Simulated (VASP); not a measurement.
# B17N15 (a cell with a defect) in VASP: electric field gradients with HSE06

Aim: the electric field gradients of B17N15 (a cell with a defect) with HSE06.

Program: VASP 6.6.1. These are calculated values, not measurements. Logs are shortened: lines on timing, memory, paths and dates and some standing lists are left out, and cuts for length are marked.

## (1) The cell of the first run

The cell holds a defect, 32 atoms: a = 6.277 Å, b = 6.277 Å, c = 6.277 Å, α = 109.47°, β = 109.47°, γ = 109.47°.

## (2) Electric field gradients, HSE06, collinear spin

File POSCAR:

```
B17N15
1.0
   -3.6241103844      3.6241103844     -3.6241103844
    3.6241103844      3.6241103844      3.6241103844
    3.6241103844     -3.6241103844     -3.6241103844
B N
17 15
Direct
    0.0000915571      0.0015794472      0.0010046449
   -0.0002043308      0.2500139921      0.7497323969
    0.0015191709      0.5023496038      0.5018120964
    0.0019600025      0.7510878370      0.2508917109
    0.2511461615      0.0002657010      0.7486730413
    0.2401850433      0.2499702298      0.4945319226
    0.2485172475      0.4984183663      0.2494229687
    0.2525291023      0.7493669486      0.0011500024
    0.5009156035     -0.0104579517      0.4950241158
    0.5006381935      0.2501393239      0.2379707684
    0.5008889866      0.4997852325     -0.0015943977
    0.5008876255      0.7489079642      0.7498401424
    0.7491334154     -0.0023276634      0.2494667893
    0.7505283875      0.2500130440     -0.0015700661
    0.7614659098      0.5105236746      0.7553998666
    0.7531723866      0.7506772239      0.5017872949
    0.5009575667      0.2499146730      0.5138292590
   -0.0075732363     -0.0031714158      0.2460170404
    0.0001343283      0.2500097767      0.0003458451
    0.0093020323      0.5052522467      0.7544721612
    0.0015716603      0.7507220549      0.5010901877
    0.2498667500     -0.0009105745     -0.0012530886
    0.2480504460      0.2500067073      0.7530778270
    0.2456330716      0.5031261799      0.4991846680
    0.2477106304      0.7416718518      0.2461147250
    0.5008521299     -0.0029757071      0.7532823001
    0.5008082797      0.5009947042      0.2496375974
    0.5008610186      0.7492990842      0.0003809624
    0.7540372308     -0.0052037558      0.4992530232
    0.7516842721      0.2500242786      0.2497843699
    0.7537867456      0.5029350374      0.0061490501
    0.7560531610      0.7583135767      0.7544237784
```

File INCAR.step1:

```
SYSTEM = B17N15
PREC = Accurate
ENCUT = 520
ISMEAR = -1
SIGMA = 0.01
LREAL = .False.
LASPH = .True.
NELM = 200
ALGO = Normal
ISIF = 2
LWAVE = .True.
LCHARG = .False.
ISPIN = 2
MAGMOM = 0 0 0 0 0.01 0.01 0 0 0.01 0.15 0.01 0 0 0.01 0.01 0 0.16 0 0.01 0 0.01 0.02 0.03 0 0 0.03 0.02 0.01 0 0.02 0.03 0
LORBIT = 11
NUPDOWN = 1.0
GGA = PE
EDIFF = 1E-5
NELECT = 127.0
NBANDS = 89
GGA_COMPAT = .False.
```

File INCAR.step2:

```
SYSTEM = B17N15
PREC = Accurate
ENCUT = 520
EDIFF = 1E-8
ISMEAR = -1
SIGMA = 0.01
LREAL = .False.
LASPH = .True.
NELM = 200
ALGO = Normal
ISIF = 2
LWAVE = .False.
LCHARG = .False.
ISPIN = 2
MAGMOM = 0 0 0 0 0.01 0.01 0 0 0.01 0.15 0.01 0 0 0.01 0.01 0 0.16 0 0.01 0 0.01 0.02 0.03 0 0 0.03 0.02 0.01 0 0.02 0.03 0
LORBIT = 11
NUPDOWN = 1.0
GGA = PE
LHFCALC = .True.
HFSCREEN = 0.2079
PRECFOCK = Fast
LEFG = .True.
ISTART = 1
NELECT = 127.0
NBANDS = 89
GGA_COMPAT = .False.
```

File KPOINTS:

```
Automatic mesh
0
Gamma
  1 1 1
  0.25 0.25 0.25
```

Potentials or basis: VASP PAW PBE potentials, release 64 (B, N).

The run is started by

```bash
> cat potpaw_PBE.64/B/POTCAR potpaw_PBE.64/N/POTCAR > POTCAR
> cp INCAR.step1 INCAR
> mpirun -np 1 vasp_std > vasp.out
> cp INCAR.step2 INCAR
> mpirun -np 1 vasp_std > vasp.out
```

OUTCAR:

```text
SYSTEM = B17N15
   PREC = Accurate
   ENCUT = 520
   EDIFF = 1E-8
   ISMEAR = -1
   LREAL = .False.
   LASPH = .True.
   NELM = 200
   ISIF = 2
   ISPIN = 2
   LORBIT = 11
   NUPDOWN = 1.0
   GGA = PE
   LHFCALC = .True.
   HFSCREEN = 0.2079
   PRECFOCK = Fast
   ISTART = 1
   NELECT = 127.0

 ion  position               nearest neighbor table
   1  0.000  0.002  0.001-  32 1.54  19 1.56  18 1.56  22 1.58
   2  1.000  0.250  0.750-  23 1.55  19 1.57  29 1.57  20 1.57
   3  0.002  0.502  0.502-  24 1.54  21 1.56  20 1.56  30 1.58
   4  0.002  0.751  0.251-  31 1.55  21 1.57  25 1.57  18 1.57
   5  0.251  0.000  0.749-  21 1.56  26 1.57  23 1.57  22 1.57
   6  0.240  0.250  0.495-  24 1.57  18 1.57  17 1.60  23 1.61
[... 24 lines left out ...]
  31  0.754  0.503  0.006-   4 1.55  14 1.57  11 1.57  15 1.61
  32  0.756  0.758  0.754-   1 1.54  16 1.56  15 1.57  12 1.57

  LATTYP: Found a body centered cubic cell.
 ALAT       =     7.2482207688

  Lattice vectors:

 A1 = (  -3.6241103844,   3.6241103844,  -3.6241103844)
 A2 = (   3.6241103844,   3.6241103844,   3.6241103844)
 A3 = (   3.6241103844,  -3.6241103844,  -3.6241103844)

Analysis of symmetry for initial positions (statically):
=====================================================================
 Subroutine PRICEL returns:
 Original cell was already a primitive cell.

 Routine SETGRP: Setting up the symmetry group for a
 body centered cubic supercell.

 Subroutine GETGRP returns: Found  1 space group operations
 (whereof  1 operations were pure point group operations)
 out of a pool of 48 trial point group operations.

The static configuration has the point symmetry C_1 .

Analysis of symmetry for dynamics (positions and initial velocities):
=====================================================================
 Subroutine PRICEL returns:
 Original cell was already a primitive cell.

 Routine SETGRP: Setting up the symmetry group for a
 body centered cubic supercell.

 Subroutine GETGRP returns: Found  1 space group operations
 (whereof  1 operations were pure point group operations)
 out of a pool of 48 trial point group operations.

The dynamic configuration has the point symmetry C_1 .

Analysis of structural, dynamic, and magnetic symmetry:
=====================================================================
 Subroutine PRICEL returns:
 Original cell was already a primitive cell.

 Routine SETGRP: Setting up the symmetry group for a
 body centered cubic supercell.

 Subroutine GETGRP returns: Found  1 space group operations
 (whereof  1 operations were pure point group operations)
 out of a pool of 48 trial point group operations.

The overall configuration has the point symmetry C_1 .

 Subroutine INISYM returns: Found  1 space group operations
 (whereof  1 operations are pure point group operations),
 and found     1 'primitive' translations

----------------------------------------------------------------------------------------

                                     Primitive cell

  volume of cell :     190.3988

  direct lattice vectors                    reciprocal lattice vectors
    -3.624110384  3.624110384 -3.624110384     0.000000000  0.137964893 -0.137964893
     3.624110384  3.624110384  3.624110384     0.137964893  0.137964893  0.000000000
     3.624110384 -3.624110384 -3.624110384     0.137964893  0.000000000 -0.137964893

  length of vectors
     6.277143318  6.277143318  6.277143318     0.195111822  0.195111822  0.195111822

  position of ions in fractional coordinates (direct lattice)
     0.000091557  0.001579447  0.001004645
     0.999795669  0.250013992  0.749732397
     0.001519171  0.502349604  0.501812096
     0.001960002  0.751087837  0.250891711
     0.251146162  0.000265701  0.748673041
     0.240185043  0.249970230  0.494531923
[... 24 lines left out ...]
     0.753786746  0.502935037  0.006149050
[... 131 lines left out ...]

 Free energy of the ion-electron system (eV)
  ---------------------------------------------------
  ext. energy  EPLUGINS =         0.00000000
  ---------------------------------------------------
  free energy    TOTEN  =      -305.62762870 eV

  energy without entropy =     -305.62762870  energy(sigma->0) =     -305.62762870

 E-fermi :   8.0029     XC(G=0): -10.4778

 val. band max:        7.6761775907   @ k =   0.2500   0.2500   0.2500
 cond. band min:       9.8216396945   @ k =   0.2500   0.2500   0.2500
 fundamental gap:      2.1454621039
 Fermi energy:         7.8733716164

 spin component 1

 k-point     1 :       0.2500    0.2500    0.2500
  band No.  band energies     occupation
      1     -14.3375      1.00000
      2     -14.2783      1.00000
      3     -14.2773      1.00000
      4     -13.5145      1.00000
      5     -10.9737      1.00000
      6     -10.9653      1.00000
[... 67 lines left out ...]
     74      15.6732      0.00000
     75      15.6771      0.00000
 Fermi energy:         8.0029369339

 spin component 2

 k-point     1 :       0.2500    0.2500    0.2500
  band No.  band energies     occupation
      1     -14.2881      1.00000
      2     -14.2599      1.00000
      3     -14.2585      1.00000
      4     -13.4627      1.00000
      5     -10.9341      1.00000
      6     -10.9242      1.00000
[... 67 lines left out ...]
     74      15.7764      0.00000
     75      15.7837      0.00000
 [bands above 75 left out]

------------------------ aborting loop because EDIFF is reached ----------------------------------------

  FORCE on cell =-STRESS in cart. coord.  units (eV):
  Direction    XX          YY          ZZ          XY          YZ          ZX
  --------------------------------------------------------------------------------------
  -------------------------------------------------------------------------------------
  Total       12.7164329     12.7868291     12.9109571      2.4553329     -2.3292977      2.4344521
  in kB      107.0068660    107.5992391    108.6437579     20.6612565    -19.6006886     20.4855472
  external PRESSURE =     107.7499543 kB  Pullay stress =       0.0000000 kB

 VOLUME and BASIS-vectors are now :
 -----------------------------------------------------------------------------
  energy-cutoff  :      520.00
  volume of cell :      190.40
      direct lattice vectors                 reciprocal lattice vectors
    -3.624110384  3.624110384 -3.624110384     0.000000000  0.137964893 -0.137964893
     3.624110384  3.624110384  3.624110384     0.137964893  0.137964893  0.000000000
     3.624110384 -3.624110384 -3.624110384     0.137964893  0.000000000 -0.137964893

 POSITION                                       TOTAL-FORCE (eV/Angst)
 -----------------------------------------------------------------------------------
      0.00903      0.00241      0.00175         0.018714     -0.002734      0.016862
     -0.00018      1.81234     -5.43440        -0.000668     -0.001320     -0.048556
      3.63369      0.00745     -0.00356         0.006882      0.021858     -0.005823
      3.62418      1.81987      1.80566         0.001632     -0.044488      0.003036
      1.80406     -1.80213     -3.62249         0.007392     -0.018464     -0.004767
      1.82770     -0.01586     -1.75678         0.074128     -0.078355      0.048629
[... 24 lines left out ...]
     -0.88683      4.53221     -0.93140        -0.017119      0.039083      0.017454
      2.74231      2.75412     -2.72592         0.002578      0.014500     -0.000391
 -----------------------------------------------------------------------------------
    total drift:                               -0.000023     -0.000088      0.000633

  FREE ENERGIE OF THE ION-ELECTRON SYSTEM (eV)
  ---------------------------------------------------
  free  energy   TOTEN  =      -305.6276286956 eV

  energy  without entropy=     -305.6276286956  energy(sigma->0) =     -305.62762870

 Electric field gradients (V/A^2)
---------------------------------------------------------------------
 ion       V_xx      V_yy      V_zz      V_xy      V_xz      V_yz
---------------------------------------------------------------------
   1       0.389     0.200    -0.589    -1.156     2.193     0.517
   2       0.255     0.253    -0.507    -0.683    -1.017     1.027
   3       0.395    -0.593     0.198     2.175    -1.132     0.469
   4       0.261    -0.519     0.258    -1.018    -0.637     1.060
   5       0.135    -0.249     0.114    -0.829    -1.809     0.842
   6       0.455     0.471    -0.925    10.883   -14.842    14.831
[... 24 lines left out ...]
  31      -0.864     1.752    -0.888    -0.001     2.590     0.022
  32      -1.323    -2.490     3.813    -8.358    -1.823    -3.879
---------------------------------------------------------------------

 Electric field gradients after diagonalization (V/A^2)
 (convention: |V_zz| > |V_xx| > |V_yy|)
----------------------------------------------------------------------
 ion       V_xx      V_yy      V_zz     asymmetry (V_yy - V_xx)/ V_zz
----------------------------------------------------------------------
   1       2.327     0.455    -2.782       0.673
   2      -1.401    -0.429     1.830       0.531
   3       2.318     0.414    -2.732       0.697
   4      -1.443    -0.377     1.819       0.586
   5      -1.685    -0.766     2.450       0.375
   6      15.840    11.345   -27.185       0.165
[... 24 lines left out ...]
  31       1.757     1.709    -3.466       0.014
  32       7.184     4.202   -11.387       0.262
----------------------------------------------------------------------

           NMR quadrupolar parameters

 Cq : quadrupolar parameter    Cq=e*Q*V_zz/h
 eta: asymmetry parameters     (V_yy - V_xx)/ V_zz
 Q  : nuclear electric quadrupole moment in mb (millibarn)
----------------------------------------------------------------------
 ion       Cq(MHz)       eta       Q (mb)
----------------------------------------------------------------------
   1      -0.007       0.673       1.000
   2       0.004       0.531       1.000
   3      -0.007       0.697       1.000
   4       0.004       0.586       1.000
   5       0.006       0.375       1.000
   6      -0.066       0.165       1.000
[... 24 lines left out ...]
  31      -0.008       0.014       1.000
  32      -0.028       0.262       1.000
----------------------------------------------------------------------

 total charge

# of ion       s       p       d       tot
------------------------------------------
    1        0.683   1.378   0.000   2.061
    2        0.678   1.356   0.000   2.033
    3        0.683   1.377   0.000   2.060
    4        0.678   1.356   0.000   2.034
    5        0.679   1.356   0.000   2.035
    6        0.699   1.421   0.000   2.120
[... 24 lines left out ...]
   31        1.217   2.769   0.000   3.987
   32        1.217   2.793   0.000   4.010
--------------------------------------------------
tot         30.012  65.408   0.000  95.420

 magnetization (x)

# of ion       s       p       d       tot
------------------------------------------
    1       -0.000   0.000   0.000  -0.000
    2        0.000   0.003   0.000   0.004
    3       -0.000   0.000   0.000  -0.000
    4        0.000   0.003   0.000   0.004
    5        0.001   0.008   0.000   0.009
    6        0.002   0.012   0.000   0.013
[... 24 lines left out ...]
   31        0.003   0.030   0.000   0.033
   32       -0.000   0.000   0.000   0.000
--------------------------------------------------
tot          0.067   0.713   0.000   0.780
```

Wall time 14 min (1 thread of Intel Xeon 8259CL, shared host); peak memory 0.52 GiB.

What came out:

- Free energy: -305.6276 eV
- Largest force: 0.368 eV/Å
- Net moment: 1.00 μB per cell
- Site moments: B -0.00, +0.00, +0.01, +0.24, +0.27 (each value once); N +0.00, +0.01, +0.02, +0.03 (each value once) μB
- Largest electric field gradient by atom: B -2.8, +1.8, -2.7, +2.5, -27.2, -27.5, +0.7, +2.4, -27.4, +37.5 (each value once); N -11.4, -5.1, +4.2, -3.3, -3.6, -3.5 (each value once) V/Å²
- Valence electrons inside the program's atomic spheres: B 2.06, 2.03, 2.04, 2.12, 2.44 (each value once); N 4.01, 3.99 (each value once)

Forces on the atoms (eV/Å):
```
B    0.019 -0.003  0.017
B   -0.001 -0.001 -0.049
B    0.007  0.022 -0.006
B    0.002 -0.044  0.003
B    0.007 -0.018 -0.005
B    0.074 -0.078  0.049
B    0.006 -0.016  0.018
B   -0.020 -0.006 -0.011
B   -0.064 -0.087 -0.088
B   -0.217  0.211  0.208
B    0.015 -0.008 -0.004
B    0.043 -0.001  0.006
B   -0.021 -0.008 -0.009
B    0.004 -0.007 -0.023
B    0.077  0.054 -0.083
B    0.008  0.024 -0.009
B    0.098 -0.082 -0.076
N    0.006 -0.001  0.016
N    0.003 -0.005  0.004
N    0.009  0.011 -0.001
N    0.003  0.002 -0.004
N    0.024  0.019 -0.024
N   -0.008  0.009  0.036
N    0.007 -0.003  0.019
N   -0.014  0.000 -0.003
N   -0.041  0.020  0.017
N   -0.019 -0.023 -0.025
N   -0.001 -0.005 -0.003
N   -0.014 -0.008 -0.004
N    0.022 -0.019  0.018
N   -0.017  0.039  0.017
N    0.003  0.015  0.000
```

Electric field gradients, principal values (V/Å²):
```
atom    least   middle  greatest (by size)
 1 B    0.455    2.327              -2.782
 2 B   -0.429   -1.401               1.830
 3 B    0.414    2.318              -2.732
 4 B   -0.377   -1.443               1.819
 5 B   -0.766   -1.685               2.450
 6 B   11.345   15.840             -27.185
 7 B    0.456    2.337              -2.793
 8 B    0.431    2.336              -2.767
 9 B   11.641   15.903             -27.544
10 B   -0.249   -0.404               0.654
11 B   -0.776   -1.657               2.432
12 B   -0.340   -1.469               1.809
13 B    0.411    2.318              -2.729
14 B   -0.752   -1.726               2.477
15 B   11.529   15.876             -27.405
16 B    0.438    2.340              -2.778
17 B  -18.680  -18.844              37.524
18 N    4.220    7.193             -11.413
19 N    1.780    3.353              -5.133
20 N    4.217    7.182             -11.399
21 N    1.658    3.448              -5.106
22 N   -1.077   -3.126               4.203
23 N    1.598    1.664              -3.261
24 N    4.210    7.192             -11.402
25 N    4.212    7.185             -11.398
26 N    1.769    1.809              -3.578
27 N   -1.026   -3.201               4.226
28 N    1.610    3.501              -5.111
29 N    4.218    7.181             -11.399
30 N   -1.175   -2.995               4.169
31 N    1.709    1.757              -3.466
32 N    4.202    7.184             -11.387
```

Caveat: the k points lie up to 1.23 Å⁻¹ apart, too coarse for converged energies, forces and pressures; the cell carries a net charge on a neutralising background, which shifts energy and pressure; the cell is charged against a uniform background, so pressure and absolute levels hang on convention; without QUAD_EFG the Cq values of the log hold for a quadrupole moment of 1 mb, not for the nuclei; the PAW data sets were made with another functional, which shifts forces and pressure a little; the total moment is fixed, so each spin has its own Fermi level and the state may be an excited one.
